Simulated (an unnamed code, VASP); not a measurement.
## One calculation of ZnSe, two programs

The input POSCAR:

```
ZnSe
1.0
    0.0000000000      2.8340000000      2.8340000000
    2.8340000000      0.0000000000      2.8340000000
    2.8340000000      2.8340000000      0.0000000000
Zn Se
1 1
Direct
    0.0000000000      0.0000000000      0.0000000000
    0.2500000000      0.2500000000      0.2500000000
```

Contents of INCAR.step1:

```
SYSTEM = ZnSe
  PREC = Accurate
  ENCUT = 550
  ISMEAR = 0
  SIGMA = 0.02
  LREAL = .FALSE.
  LASPH = .TRUE.
  NELM = 120
  GGA = PE
  ALGO = Normal
  EDIFF = 1E-5
  LWAVE = .TRUE.
  LCHARG = .FALSE.
  GGA_COMPAT = .FALSE.
  IBRION = 2
  ISIF = 3
  EDIFFG = -0.005
  NELMIN = 4
  NSW = 100
```

INCAR.step2

```
SYSTEM = ZnSe
  PREC = Accurate
  ENCUT = 550
  EDIFF = 1E-7
  ISMEAR = 0
  SIGMA = 0.02
  LREAL = .FALSE.
  LASPH = .TRUE.
  NELM = 120
  ALGO = Normal
  ISIF = 3
  LWAVE = .FALSE.
  LCHARG = .FALSE.
  METAGGA = R2SCAN
  LMIXTAU = .TRUE.
  IBRION = 2
  NSW = 80
  EDIFFG = -0.004
  ISTART = 1
  GGA_COMPAT = .FALSE.
  NELMIN = 4
```

File KPOINTS:

```
Automatic mesh
0
G
  8 8 8
  0 0 0
```

Input for the unnamed code:

```yaml
crystal:
  lattice:
    - [0.0, 2.834, 2.834]
    - [2.834, 0.0, 2.834]
    - [2.834, 2.834, 0.0]
  atoms:
    - { symbol: Zn, position: [0.0, 0.0, 0.0] }
    - { symbol: Se, position: [0.25, 0.25, 0.25] }
scf:
  occupations: { method: gaussian, width: 0.02 }
output:
  forces: true
  stress: true
  write_density: true
  write_potential: true
  elf: true
  volumetric_format: npy
hamiltonian:
  xc: r2scan
kpoints:
  mp_grid: { grid: [8, 8, 8] }
relax:
  f_tol: 0.004
  cell: { stress_tol: 0.05 }
```

Alike in both runs: task relaxation of cell and atoms; functional r2SCAN; k mesh 8 × 8 × 8; occupations gaussian, width 0.02 eV; no spin polarisation.

```csv
,VASP,unnamed code
version,VASP 6.6.1,unnamed code
potentials or method,"VASP PAW PBE potentials, release 64 (Zn, Se)","scalar-relativistic, plane waves, PAW"
plane-wave cutoff (eV),550,500
valence electrons in the cell,18,28
```

VASP gave:

- gap on the k mesh at the Fermi level, each at its own relaxed structure (eV): 1.87
- relaxed volume (Å³/atom): 22.76
- relaxed length of the cell vector where the two differ most in proportion (Å): 4.008

Task: What did the unnamed code give for the same quantities?

Result: gap on the k mesh at the Fermi level, each at its own relaxed structure (eV): 1.87; relaxed volume (Å³/atom): 22.74; relaxed length of the cell vector where the two differ most in proportion (Å): 4.006.

VASP's potentials were made for PBE, not for r2SCAN. VASP's potentials hold 18 valence electrons a cell and the unnamed code's 28, so a difference there can come from the potentials and not from the codes.

Noted on VASP's run: the relaxation stopped at its first step, so nothing moved.

How long it took:

|  | unnamed code | VASP |
| --- | --- | --- |
| wall time | 8 s | not given |
| run on | 4 threads | 1 core |
| processor | Arm Neoverse N1 | AMD EPYC (Zen 3) |
| launch command | `dft run input.yaml --threads 4 --pin off --max-ram 8192MiB --backend cpu --events-out ev --progress --plain --runs-dir out` | `mpirun -np 1 vasp_std > vasp.out` |

Each time is that of a single run on a shared host, so it is rough. The unnamed code's time covers its whole relaxation, of 3 steps. The unnamed code was a development build.
